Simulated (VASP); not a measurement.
# SrTiO3 (I4/mcm) in VASP: relaxation of cell and atoms with PBE

Aim: the relaxation of cell and atoms of SrTiO3 with PBE.

All numbers are computed with VASP 6.6.1; they aren't measurements. Logs are shortened: lines on timing, memory, paths and dates and some standing lists are left out, and cuts for length are marked.

## (1) The cell of the first run

The structure is tetragonal, space group I4/mcm (No. 140). Conventional cell: a = 5.522 Å, b = 5.522 Å, c = 7.845 Å, α = 90.00°, β = 90.00°, γ = 90.00°. Sr (site symmetry -42m) has 12 O at 2.65 to 2.89 Å and 8 Ti at 3.39 Å within 3.5 Å. Ti (site symmetry 4/m) has 6 O at 1.96 Å within 2.6 Å. O (site symmetry m2m) has 2 Ti at 1.96 Å and 4 Sr at 2.65 to 2.89 Å and 8 O at 2.77 Å within 2.9 Å. O (site symmetry 422) has 2 Ti at 1.96 Å within 2.6 Å.

## (2) Relaxation of cell and atoms, PBE

INCAR

```
PREC = Accurate
ENCUT = 600
EDIFF = 1E-6
ISMEAR = -1
SIGMA = 0.02
LREAL = False
LASPH = True
NELM = 60
ALGO = Normal
ISIF = 3
LWAVE = False
LCHARG = False
GGA = PE
IBRION = 2
NSW = 80
EDIFFG = -0.005
```

KPOINTS

```
regular mesh
0
Gamma
  6 6 6
```

POSCAR

```
SrTiO3
1.0
   -2.7611648150      2.7611648150      3.9226321293
    2.7611648150     -2.7611648150      3.9226321293
    2.7611648150      2.7611648150     -3.9226321293
Sr Ti O
2 2 6
Direct
    0.7500000000      0.2500000000      0.5000000000
    0.2500000000      0.7500000000      0.5000000000
    0.0000000000      0.0000000000      0.0000000000
    0.5000000000      0.5000000000      0.0000000000
    0.7709574500      0.2709574500      0.0419149000
    0.2709574500      0.2290425500      0.5000000000
    0.7290425500      0.7709574500      0.5000000000
    0.2290425500      0.7290425500      0.9580851000
    0.7500000000      0.7500000000      0.0000000000
    0.2500000000      0.2500000000      0.0000000000
```

Potentials or basis: VASP PAW PBE potentials, release 64 (Sr_sv, Ti_sv, O).

The run is started by

```
$ cat potpaw_PBE.64/Sr_sv/POTCAR potpaw_PBE.64/Ti_sv/POTCAR potpaw_PBE.64/O/POTCAR > POTCAR
$ mpirun -np 1 vasp_std > vasp.out
```

OUTCAR:

```text
PREC = Accurate
   ENCUT = 600
   EDIFF = 1E-6
   ISMEAR = -1
   LREAL = False
   LASPH = True
   NELM = 60
   ISIF = 3
   GGA = PE
   IBRION = 2
   NSW = 80
   EDIFFG = -0.005

 ion  position               nearest neighbor table
   1  0.750  0.250  0.500-   5 2.65   6 2.65   7 2.65   8 2.65   9 2.76  10 2.76   9 2.76  10 2.76
                             6 2.89   7 2.89   8 2.89   5 2.89   3 3.39   3 3.39   4 3.39   4 3.39
   2  0.250  0.750  0.500-   8 2.65   7 2.65   6 2.65   5 2.65   9 2.76  10 2.76  10 2.76   9 2.76
                             7 2.89   6 2.89   5 2.89   8 2.89   4 3.39   3 3.39   4 3.39   3 3.39
   3  0.000  0.000  0.000-   6 1.96   7 1.96   8 1.96   5 1.96  10 1.96   9 1.96   1 3.39   2 3.39
                             1 3.39   1 3.39   2 3.39   2 3.39   1 3.39   2 3.39
   4  0.500  0.500  0.000-   7 1.96   6 1.96   8 1.96   5 1.96  10 1.96   9 1.96   1 3.39   2 3.39
                             2 3.39   1 3.39   2 3.39   1 3.39   2 3.39   1 3.39
   5  0.771  0.271  0.042-   3 1.96   4 1.96   1 2.65   2 2.65   2 2.89   1 2.89
   6  0.271  0.229  0.500-   4 1.96   3 1.96   1 2.65   2 2.65   2 2.89   1 2.89
   7  0.729  0.771  0.500-   3 1.96   4 1.96   1 2.65   2 2.65   2 2.89   1 2.89
   8  0.229  0.729  0.958-   3 1.96   4 1.96   2 2.65   1 2.65   1 2.89   2 2.89
   9  0.750  0.750  0.000-   3 1.96   4 1.96   1 2.76   2 2.76   1 2.76   2 2.76
  10  0.250  0.250  0.000-   3 1.96   4 1.96   1 2.76   2 2.76   2 2.76   1 2.76

  LATTYP: Found a body centered tetragonal cell.
 ALAT       =     5.5223296300
 C/A-ratio  =     1.4206439645

  Lattice vectors:

 A1 = (  -2.7611648150,   2.7611648150,   3.9226321293)
 A2 = (   2.7611648150,  -2.7611648150,   3.9226321293)
 A3 = (   2.7611648150,   2.7611648150,  -3.9226321293)

Analysis of symmetry for initial positions (statically):
=====================================================================
 Subroutine PRICEL returns:
 Original cell was already a primitive cell.

 Routine SETGRP: Setting up the symmetry group for a
 body centered tetragonal supercell.

 Subroutine GETGRP returns: Found 16 space group operations
 (whereof  8 operations were pure point group operations)
 out of a pool of 16 trial point group operations.

The static configuration has the point symmetry C_4h.
 The point group associated with its full space group is D_4h.

Analysis of symmetry for dynamics (positions and initial velocities):
=====================================================================
 Subroutine PRICEL returns:
 Original cell was already a primitive cell.

 Routine SETGRP: Setting up the symmetry group for a
 body centered tetragonal supercell.

[... 133 lines left out ...]
   NUPDOWN=      -1.0000    fix difference up-down
   EMIN   =  10.00;   EMAX   =-10.00  energy-range for DOS
   EFERMI =   0.00;   METHOD = LEGACY
   ISMEAR =    -1;   SIGMA  =   0.02  broadening in eV -4-tet -1-fermi 0-gaus
   EFERMI_NEDOS =   21; number of points for ismear=-14 and -15
   IALGO  =     38    algorithm
   IMIX   =      4    mixing-type and parameters
     AMIX     =   0.40;   BMIX     =  1.00
     AMIX_MAG =   1.60;   BMIX_MAG =  1.00
  volume/ion in A,a.u.               =      11.96        80.73
  Fermi-wavevector in a.u.,A,eV,Ry     =   1.431630  2.705388 27.886012  2.049564
  Thomas-Fermi vector in A             =   2.551345
   LORBIT       =      0    0 simple, 1 ext, 2 COOP (PROOUT), +10 PAW based schemes
   GGA     = PE    functional components
   LHFCALC =     F    Hartree Fock is set to
   AEXX    =    0.0000 exact exchange contribution
   IVDW    =     0    specifies the selected vdW correction
   LEPSILON=     F    determine dielectric tensor
   LRPA    =     F    only Hartree local field effects (RPA)
 conjugate gradient relaxation of ions
 non-spin polarized calculation
  energy-cutoff  :      600.00
  volume of cell :      119.63
 maximum number of plane-waves:      4008
 NGX is ok and might be reduce to    48
   NGX = 23   NGY = 23   NGZ = 23

--------------------------------------- Ionic step        1  -------------------------------------------

 number of electron      80.0000012 magnetization

 Free energy of the ion-electron system (eV)
  ---------------------------------------------------
  ext. energy  EPLUGINS =         0.00000000
  ---------------------------------------------------
  free energy    TOTEN  =       -80.19396288 eV

  energy without entropy =      -80.19396288  energy(sigma->0) =      -80.19396288

------------------------ aborting loop because EDIFF is reached ----------------------------------------

  FORCE on cell =-STRESS in cart. coord.  units (eV):
  Direction    XX          YY          ZZ          XY          YZ          ZX
  --------------------------------------------------------------------------------------
  -------------------------------------------------------------------------------------
  Total        2.7062571      2.7062571      2.7087955      0.0000000      0.0000000      0.0000000
  in kB       36.2457763     36.2457763     36.2797739      0.0000000      0.0000000      0.0000000
  external PRESSURE =      36.2571088 kB  Pullay stress =       0.0000000 kB
[... 75 lines left out ...]
--------------------------------------- Ionic step        3  -------------------------------------------

 number of electron      80.0000013 magnetization

 Free energy of the ion-electron system (eV)
  ---------------------------------------------------
  ext. energy  EPLUGINS =         0.00000000
  ---------------------------------------------------
  free energy    TOTEN  =       -80.22226382 eV

  energy without entropy =      -80.22226382  energy(sigma->0) =      -80.22226382

 E-fermi :   4.2868     XC(G=0): -11.1375

 val. band max:        3.8686223513   @ k =   0.0000   0.0000   0.0000
 cond. band min:       5.7569862579   @ k =   0.0000   0.0000   0.0000
 fundamental gap:      1.8883639066
 Fermi energy:         4.2868441100

 k-point     1 :       0.0000    0.0000    0.0000
  band No.  band energies     occupation
      1     -52.6614      2.00000
      2     -52.6574      2.00000
      3     -28.9454      2.00000
      4     -28.9440      2.00000
      5     -28.9440      2.00000
      6     -28.8900      2.00000
[... 1213 lines left out ...]
     47       8.4642      0.00000
     48       9.4317      0.00000

 [... further k-points ...]

------------------------ aborting loop because EDIFF is reached ----------------------------------------

  FORCE on cell =-STRESS in cart. coord.  units (eV):
  Direction    XX          YY          ZZ          XY          YZ          ZX
  --------------------------------------------------------------------------------------
  -------------------------------------------------------------------------------------
  Total       -0.0085539     -0.0085539     -0.0408052      0.0000000      0.0000000      0.0000000
  in kB       -0.1121929     -0.1121929     -0.5352018      0.0000000      0.0000000      0.0000000
  external PRESSURE =      -0.2531958 kB  Pullay stress =       0.0000000 kB
[... 25 lines left out ...]
  FREE ENERGIE OF THE ION-ELECTRON SYSTEM (eV)
  ---------------------------------------------------
  free  energy   TOTEN  =       -80.2222638173 eV

  energy  without entropy=      -80.2222638173  energy(sigma->0) =      -80.22226382

 reached required accuracy - stopping structural energy minimisation
```

OSZICAR:

```text
N       E                     dE             d eps       ncg     rms          rms(c)
DAV:   1     0.107020361328E+04    0.10702E+04   -0.43961E+04  2880   0.202E+03
DAV:   2     0.684773120418E+02   -0.10017E+04   -0.95639E+03  3168   0.558E+02
DAV:   3    -0.924762802110E+02   -0.16095E+03   -0.15634E+03  3816   0.205E+02
[... 32 lines left out ...]
DAV:   5    -0.802203446076E+02   -0.49281E-03   -0.24760E-03  4560   0.294E-01    0.283E-01
DAV:   6    -0.802217476371E+02   -0.14030E-02   -0.19193E-03  4952   0.157E-01    0.160E-01
DAV:   7    -0.802222333085E+02   -0.48567E-03   -0.10854E-03  5136   0.167E-01    0.322E-02
DAV:   8    -0.802222623569E+02   -0.29048E-04   -0.22706E-04  4128   0.471E-02    0.163E-02
DAV:   9    -0.802222640931E+02   -0.17362E-05   -0.15642E-05  3680   0.205E-02    0.427E-03
DAV:  10    -0.802222638173E+02    0.27574E-06   -0.55008E-07  1664   0.537E-03
   3 F= -.80222264E+02 E0= -.80222264E+02  d E =-.283009E-01
```

CONTCAR:

```text
SrTiO3
   1.00000000000000
    -2.7804832452486186    2.7804832452486186    3.9501024829639424
     2.7804832452486186   -2.7804832452486186    3.9501024829639424
     2.7804832452486186    2.7804832452486186   -3.9501024829639424
  Sr              Ti              O
     2     2     6
Direct
     0.7500000000000000    0.2500000000000000    0.5000000000000000
     0.2500000000000000    0.7500000000000000    0.5000000000000000
     0.0000000000000000    0.0000000000000000    0.0000000000000000
     0.5000000000000000    0.5000000000000000    0.0000000000000000
     0.7709921354470333    0.2709921354470333    0.0419842708940738
     0.2709921354470333    0.2290078645529667    0.5000000000000000
     0.7290078645529667    0.7709921354470333    0.5000000000000000
     0.2290078645529667    0.7290078645529667    0.9580157291059263
     0.7500000000000000    0.7500000000000000    0.0000000000000000
     0.2500000000000000    0.2500000000000000    0.0000000000000000

  0.00000000E+00  0.00000000E+00  0.00000000E+00
  0.00000000E+00  0.00000000E+00  0.00000000E+00
  0.00000000E+00  0.00000000E+00  0.00000000E+00
  0.00000000E+00  0.00000000E+00  0.00000000E+00
  0.00000000E+00  0.00000000E+00  0.00000000E+00
  0.00000000E+00  0.00000000E+00  0.00000000E+00
  0.00000000E+00  0.00000000E+00  0.00000000E+00
  0.00000000E+00  0.00000000E+00  0.00000000E+00
  0.00000000E+00  0.00000000E+00  0.00000000E+00
  0.00000000E+00  0.00000000E+00  0.00000000E+00
```

Wall time 26 min (1 thread of Intel Xeon 8259CL, shared host); peak memory 0.46 GiB.

What came out:

```yaml
Free_energy: -80.2223 eV
Relaxed_volume: 12.22 Å³/atom
Relaxed_cell: a = 5.574 Å, b = 5.574 Å, c = 5.574 Å, α = 120.15°, β = 120.15°, γ = 89.74°
Space_group_after_relaxing_to_0.1_Å: I4/mcm (No. 140)
Energy_gained_by_relaxing: 2.8 meV/atom
Ionic_steps: 3
Pressure_after_relaxing: 0.0 GPa
Band_gap_on_the_k_mesh: 1.89 eV
```

Step by step:
```
step  energy change (eV)  largest force (eV/Å)  pressure (GPa)  volume (Å³)
   1              0.0000                0.0104            3.63       119.63
   2             -0.0074                0.0115           -2.95       124.37
   3             -0.0283                0.0018           -0.03       122.15
```

Final structure:
```
Sr Ti O
1.0
    -2.78048    2.78048    3.95010
     2.78048   -2.78048    3.95010
     2.78048    2.78048   -3.95010
Sr Ti O
2 2 6
Cartesian
  0.0000 2.7805 1.9751
  2.7805 0.0000 1.9751
  0.0000 0.0000 0.0000
  0.0000 0.0000 3.9501
  -1.2735 1.5070 3.9501
  1.2735 1.5070 0.0000
  1.5070 1.2735 3.9501
  4.0540 1.2735 0.0000
  0.0000 0.0000 5.9252
  0.0000 0.0000 1.9751
```

A k mesh can miss the band edges.
